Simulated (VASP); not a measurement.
# CdF2 in VASP: further runs

The runs below take CdF2 through single point, with PBE, r2SCAN.

Program: VASP 6.6.1. These are calculated values, not measurements. Logs are shortened: lines on timing, memory, paths and dates and some standing lists are left out, and cuts for length are marked.

## 1. The cell of the first run

The cell holds a slab with vacuum, 3 atoms: a = 3.284 Å, b = 3.284 Å, c = 28.587 Å, α = 90.00°, β = 90.00°, γ = 120.00°.

## 2. Single point, PBE

INCAR

```
  PREC = Accurate
  ENCUT = 520
  EDIFF = 1E-6
  ISMEAR = 0
  SIGMA = 0.01
  LREAL = F
  LASPH = T
  NELM = 60
  ALGO = Normal
  ISIF = 2
  LWAVE = F
  LCHARG = F
  LDIPOL = T
  IDIPOL = 3
  DIPOL = 0.5 0.5 0.315
  GGA = PE
  NBANDS = 20
```

KPOINTS

```
Automatic mesh
0
Gamma
  12 12 1
```

POSCAR

```
CdF2
1.0
    3.2841018827      0.0000000000      0.0000000000
   -1.6420509413      2.8441156590      0.0000000000
    0.0000000000      0.0000000000     28.5868290424
Cd F
1 2
Direct
    0.3333333333      0.6666666667      0.3148303013
    0.6666666667      0.3333333333      0.3580238679
    0.6666666667      0.3333333333      0.2716367347
```

Potentials or basis: VASP PAW PBE potentials, release 64 (Cd, F).

Launch:

```sh
$ cat potpaw_PBE.64/Cd/POTCAR potpaw_PBE.64/F/POTCAR > POTCAR
$ mpirun -np 1 vasp_std > vasp.out
```

OUTCAR:

```text
PREC = Accurate
   ENCUT = 520
   EDIFF = 1E-6
   ISMEAR = 0
   LREAL = F
   LASPH = T
   NELM = 60
   ISIF = 2
   GGA = PE

 ion  position               nearest neighbor table
   1  0.333  0.667  0.315-   3 2.26   2 2.26   3 2.26   2 2.26   3 2.26   2 2.26
   2  0.667  0.333  0.358-   1 2.26   1 2.26   1 2.26
   3  0.667  0.333  0.272-   1 2.26   1 2.26   1 2.26

  LATTYP: Found a hexagonal cell.
 ALAT       =     3.2841018827
 C/A-ratio  =     8.7046108993

  Lattice vectors:

 A1 = (   3.2841018827,   0.0000000000,   0.0000000000)
 A2 = (  -1.6420509413,   2.8441156590,   0.0000000000)
 A3 = (   0.0000000000,   0.0000000000,  28.5868290424)

Analysis of symmetry for initial positions (statically):
=====================================================================
 Subroutine PRICEL returns:
 Original cell was already a primitive cell.

 Routine SETGRP: Setting up the symmetry group for a
 hexagonal supercell.

 Subroutine GETGRP returns: Found 12 space group operations
 (whereof  6 operations were pure point group operations)
 out of a pool of 24 trial point group operations.

The static configuration has the point symmetry C_3v.
 The point group associated with its full space group is D_3h.

Analysis of symmetry for dynamics (positions and initial velocities):
=====================================================================
 Subroutine PRICEL returns:
 Original cell was already a primitive cell.

 Routine SETGRP: Setting up the symmetry group for a
 hexagonal supercell.

 Subroutine GETGRP returns: Found 12 space group operations
 (whereof  6 operations were pure point group operations)
 out of a pool of 24 trial point group operations.

The dynamic configuration has the point symmetry C_3v.
 The point group associated with its full space group is D_3h.

 Subroutine INISYM returns: Found 12 space group operations
 (whereof  6 operations are pure point group operations),
 and found     1 'primitive' translations

----------------------------------------------------------------------------------------

                                     Primitive cell

  volume of cell :     267.0114

  direct lattice vectors                    reciprocal lattice vectors
     3.284101883  0.000000000  0.000000000     0.304497252  0.175801571  0.000000000
    -1.642050941  2.844115659  0.000000000     0.000000000  0.351603141  0.000000000
     0.000000000  0.000000000 28.586829042     0.000000000  0.000000000  0.034981145

  length of vectors
     3.284101883  3.284101883 28.586829042     0.351603141  0.351603141  0.034981145

  position of ions in fractional coordinates (direct lattice)
     0.333333333  0.666666667  0.314830301
     0.666666667  0.333333333  0.358023868
     0.666666667  0.333333333  0.271636735

  ion indices of the primitive-cell ions
   primitive index   ion index
                 1           1
                 2           2
                 3           3

----------------------------------------------------------------------------------------

 KPOINTS: Automatic mesh

Automatic generation of k-mesh.
 Grid dimensions read from file:
 generate k-points for:   12   12    1

 Generating k-lattice:

  Cartesian coordinates                     Fractional coordinates (reciprocal lattice)
     0.025374771  0.014650131  0.000000000     0.083333333  0.000000000  0.000000000
     0.000000000  0.029300262  0.000000000     0.000000000  0.083333333  0.000000000
     0.000000000  0.000000000  0.034981145     0.000000000  0.000000000  1.000000000

  Length of vectors
     0.029300262  0.029300262  0.034981145

  Shift w.r.t. Gamma in fractional coordinates (k-lattice)
     0.000000000  0.000000000  0.000000000

 Subroutine IBZKPT returns following result:
 ===========================================

 Found     19 irreducible k-points:

 Following reciprocal coordinates:
            Coordinates               Weight
  0.000000  0.000000  0.000000      1.000000
  0.083333  0.000000  0.000000      6.000000
  0.166667  0.000000  0.000000      6.000000
  0.250000  0.000000  0.000000      6.000000
  0.333333  0.000000  0.000000      6.000000
  0.416667 -0.000000  0.000000      6.000000
[... 11 lines left out ...]
  0.333333  0.250000  0.000000     12.000000
  0.333333  0.333333  0.000000      2.000000
   k-points           NKPTS =     19   k-points in BZ     NKDIM =     19   number of bands    NBANDS=     20
   number of dos      NEDOS =    301   number of ions     NIONS =      3
   total plane-waves  NPLWV = 124416
   dimension x,y,z NGX =    24 NGY =   24 NGZ =  216
   dimension x,y,z NGXF=    48 NGYF=   48 NGZF=  432
   ions per type =               1   2
   NGX,Y,Z   is equivalent  to a cutoff of  12.15, 12.15, 12.56 a.u.
   NGXF,Y,Z  is equivalent  to a cutoff of  24.30, 24.30, 25.12 a.u.
 SYSTEM =  unknown system
   PREC   = accura    normal or accurate (medium, high low for compatibility)
   ISTART =      0    job   : 0-new  1-cont  2-samecut
   ICHARG =      2    charge: 1-file 2-atom 10-const
   ISPIN  =      1    spin polarized calculation?
   LNONCOLLINEAR =      F non collinear calculations
   LSORBIT =      F    spin-orbit coupling
   LASPH  =      T    aspherical Exc in radial PAW
   ENCUT  =  520.0 eV  38.22 Ry    6.18 a.u.   6.11  6.11 53.15*2*pi/ulx,y,z
   NELM   =     60;   NELMIN=  2; NELMDL= -5     # of ELM steps
   EDIFF  = 0.1E-05   stopping-criterion for ELM
   LREAL  =      F    real-space projection
   EDIFFG = 0.1E-04   stopping-criterion for IOM
   NSW    =      0    number of steps for IOM
   IBRION =     -1    ionic relax: 0-MD 1-quasi-New 2-CG
   NFREE  =      0    steps in history (QN), initial steepest desc. (CG)
   ISIF   =      2    stress and relaxation
   ISYM   =      2    0-nonsym 1-usesym 2-fastsym
   POTIM  = 0.5000    time-step for ionic-motion
   TEBEG  =    0.0;   TEEND  =   0.0 temperature during run
   PSTRESS=    0.0 pullay stress
   NELECT =      26.0000    total number of electrons
   NUPDOWN=      -1.0000    fix difference up-down
   EMIN   =  10.00;   EMAX   =-10.00  energy-range for DOS
   EFERMI =   0.00;   METHOD = LEGACY
   ISMEAR =     0;   SIGMA  =   0.01  broadening in eV -4-tet -1-fermi 0-gaus
   EFERMI_NEDOS =   21; number of points for ismear=-14 and -15
   IALGO  =     38    algorithm
   IMIX   =      4    mixing-type and parameters
     AMIX     =   0.40;   BMIX     =  1.00
     AMIX_MAG =   1.60;   BMIX_MAG =  1.00
  volume/ion in A,a.u.               =      89.00       600.63
  Fermi-wavevector in a.u.,A,eV,Ry     =   0.753164  1.423273  7.717979  0.567255
  Thomas-Fermi vector in A             =   1.850540
   LORBIT       =      0    0 simple, 1 ext, 2 COOP (PROOUT), +10 PAW based schemes
   GGA     = PE    functional components
   LHFCALC =     F    Hartree Fock is set to
   AEXX    =    0.0000 exact exchange contribution
   IVDW    =     0    specifies the selected vdW correction
   LEPSILON=     F    determine dielectric tensor
   LRPA    =     F    only Hartree local field effects (RPA)
 non-spin polarized calculation
 Gauss-broadening in eV      SIGMA  =   0.01
  energy-cutoff  :      520.00
  volume of cell :      267.01
 maximum number of plane-waves:      7242
   NGX = 13   NGY = 13   NGZ =107

 dipolmoment           0.000000      0.000000      0.000000 electrons x Angstroem

 number of electron      26.0000026 magnetization

 dipolmoment           0.000000      0.000000     -0.000000 electrons x Angstroem

 Free energy of the ion-electron system (eV)
  ---------------------------------------------------
  ext. energy  EPLUGINS =         0.00000000
  ---------------------------------------------------
  free energy    TOTEN  =       -10.07286558 eV

  energy without entropy =      -10.07286558  energy(sigma->0) =      -10.07286558

 E-fermi :  -8.3574     XC(G=0):  -1.9217

 val. band max:       -8.4672842216   @ k =   0.4167   0.1667   0.0000
 cond. band min:      -5.4064104367   @ k =   0.0000   0.0000   0.0000
 fundamental gap:      3.0608737849
 Fermi energy:        -8.3573884897

 k-point     1 :       0.0000    0.0000    0.0000
  band No.  band energies     occupation
      1     -28.7314      2.00000
      2     -28.2156      2.00000
      3     -14.0114      2.00000
      4     -13.9847      2.00000
      5     -13.9847      2.00000
      6     -13.3686      2.00000
[... 12 lines left out ...]
     19       1.9627      0.00000
     20       2.0610      0.00000

 k-point     2 :       0.0833    0.0000    0.0000
  band No.  band energies     occupation
      1     -28.7192      2.00000
      2     -28.2119      2.00000
      3     -14.0229      2.00000
      4     -13.9360      2.00000
      5     -13.9291      2.00000
      6     -13.3922      2.00000
[... 12 lines left out ...]
     19       2.0994      0.00000
     20       2.1847      0.00000

 k-point     3 :       0.1667    0.0000    0.0000
  band No.  band energies     occupation
      1     -28.6852      2.00000
      2     -28.2015      2.00000
      3     -14.0575      2.00000
      4     -13.7974      2.00000
      5     -13.7624      2.00000
      6     -13.4555      2.00000
[... 12 lines left out ...]
     19       2.5073      0.00000
     20       2.5546      0.00000

 k-point     4 :       0.2500    0.0000    0.0000
  band No.  band energies     occupation
      1     -28.6387      2.00000
      2     -28.1871      2.00000
      3     -14.0870      2.00000
      4     -13.5935      2.00000
      5     -13.5391      2.00000
      6     -13.5261      2.00000
[... 314 lines left out ...]
 k-point    18 :       0.3333    0.2500    0.0000
  band No.  band energies     occupation
      1     -28.5302      2.00000
      2     -28.1519      2.00000
      3     -14.0232      2.00000
      4     -13.6780      2.00000
      5     -13.3337      2.00000
      6     -13.1257      2.00000
[... 12 lines left out ...]
     19       5.4854      0.00000
     20       6.0087      0.00000

 k-point    19 :       0.3333    0.3333    0.0000
  band No.  band energies     occupation
      1     -28.5242      2.00000
      2     -28.1498      2.00000
      3     -14.0678      2.00000
      4     -13.5330      2.00000
      5     -13.3872      2.00000
      6     -13.1116      2.00000
[... 12 lines left out ...]
     19       6.2250      0.00000
     20       6.3006      0.00000

------------------------ aborting loop because EDIFF is reached ----------------------------------------

 vacuum level on the upper side and lower side of the slab       (xc-potential included)        -0.160        -0.160

  FORCE on cell =-STRESS in cart. coord.  units (eV):
  Direction    XX          YY          ZZ          XY          YZ          ZX
  --------------------------------------------------------------------------------------
  -------------------------------------------------------------------------------------
  Total        1.4827013      1.4827013      1.0797044      0.0000000      0.0000000      0.0000000
  in kB        8.8968114      8.8968114      6.4786660      0.0000000      0.0000000      0.0000000
  external PRESSURE =       8.0907629 kB  Pullay stress =       0.0000000 kB

 VOLUME and BASIS-vectors are now :
 -----------------------------------------------------------------------------
  energy-cutoff  :      520.00
  volume of cell :      267.01
      direct lattice vectors                 reciprocal lattice vectors
     3.284101883  0.000000000  0.000000000     0.304497252  0.175801571  0.000000000
    -1.642050941  2.844115659  0.000000000     0.000000000  0.351603141  0.000000000
     0.000000000  0.000000000 28.586829042     0.000000000  0.000000000  0.034981145

 POSITION                                       TOTAL-FORCE (eV/Angst)
 -----------------------------------------------------------------------------------
     -0.00000      1.89608      9.00000        -0.000000     -0.000000      0.000000
      1.64205      0.94804     10.23477         0.000000      0.000000      0.472298
      1.64205      0.94804      7.76523         0.000000     -0.000000     -0.472298
 -----------------------------------------------------------------------------------
    total drift:                               -0.000001      0.000001     -0.000002

  FREE ENERGIE OF THE ION-ELECTRON SYSTEM (eV)
  ---------------------------------------------------
  free  energy   TOTEN  =       -10.0728655762 eV

  energy  without entropy=      -10.0728655762  energy(sigma->0) =      -10.07286558

 vacuum level on the upper side and lower side of the slab         1.095         1.095
```

Run time: 2.5 min. Hardware: 1 thread of Intel Xeon 8259CL, shared host; peak memory 0.36 GiB.

What came out:

```
Free energy            : -10.0729 eV
Largest force          : 0.472 eV/Å
Band gap on the k mesh : 3.06 eV (least direct gap 3.49 eV)
```

Forces on the atoms (eV/Å):
```
Cd   0.000  0.000  0.000
F    0.000  0.000  0.472
F    0.000  0.000 -0.472
```

Levels at points of the mesh, in eV from the valence-band top:
| k point | band 11 | band 12 | band 13 | band 14 | band 15 | band 16 |
| --- | --- | --- | --- | --- | --- | --- |
| (0.00, 0.00, 0.00) | -0.44 | -0.42 | -0.42 | 3.06 | 7.91 | 9.42 |
| (0.50, 0.00, 0.00) | -1.36 | -0.14 | -0.01 | 7.52 | 8.12 | 12.12 |

## 3. Single point, r2SCAN

POSCAR is that of step 2.

INCAR.step1

```
SYSTEM = CdF2
PREC = Accurate
ENCUT = 520
ISMEAR = 0
SIGMA = 0.01
LREAL = .FALSE.
LASPH = .TRUE.
NELM = 80
LDIPOL = .TRUE.
IDIPOL = 3
DIPOL = 0.5 0.5 0.315
NBANDS = 20
GGA = PE
ALGO = Normal
EDIFF = 1E-4
LWAVE = .TRUE.
LCHARG = .FALSE.
```

INCAR.step2

```
SYSTEM = CdF2
PREC = Accurate
ENCUT = 520
EDIFF = 1E-7
ISMEAR = 0
SIGMA = 0.01
LREAL = .FALSE.
LASPH = .TRUE.
NELM = 80
ALGO = Normal
ISIF = 2
LWAVE = .FALSE.
LCHARG = .FALSE.
LDIPOL = .TRUE.
IDIPOL = 3
DIPOL = 0.5 0.5 0.315
METAGGA = R2SCAN
LMIXTAU = .TRUE.
NBANDS = 20
ISTART = 1
```

KPOINTS

```
regular mesh
0
G
  12 12 1
  0 0 0
```

Potentials or basis: VASP PAW PBE potentials, release 64 (Cd, F).

Launch:

```sh
$ cat potpaw_PBE.64/Cd/POTCAR potpaw_PBE.64/F/POTCAR > POTCAR
$ cp INCAR.step1 INCAR
$ mpirun -np 1 vasp_std > vasp.out
$ cp INCAR.step2 INCAR
$ mpirun -np 1 vasp_std > vasp.out
```

Wall time 11 min (1 thread of Intel Xeon 8259CL, shared host); peak memory 0.45 GiB.

Results (log left out):

| Quantity | Value |
| --- | --- |
| Free energy | -32.6674 eV |
| Largest force | 0.129 eV/Å |
| Band gap on the k mesh | 3.63 eV (least direct gap 4.06 eV) |

Forces on the atoms (eV/Å):
```
Cd   0.000  0.000  0.000
F    0.000  0.000  0.129
F    0.000  0.000 -0.129
```

Levels at points of the mesh, in eV from the valence-band top:
| k point | band 9 | band 10 | band 11 | band 12 | band 13 | band 14 | band 15 | band 16 | band 17 | band 18 |
| --- | --- | --- | --- | --- | --- | --- | --- | --- | --- | --- |
| (0.00, 0.00, 0.00) | -0.48 | -0.48 | -0.44 | -0.43 | -0.43 | 3.63 | 8.79 | 10.17 | 10.42 | 10.45 |
| (0.50, 0.00, 0.00) | -1.63 | -1.61 | -1.36 | -0.14 | -0.01 | 8.26 | 8.83 | 13.10 | 14.31 | 14.32 |

Caveat: the PAW data sets were made with another functional, which shifts forces and pressure a little.
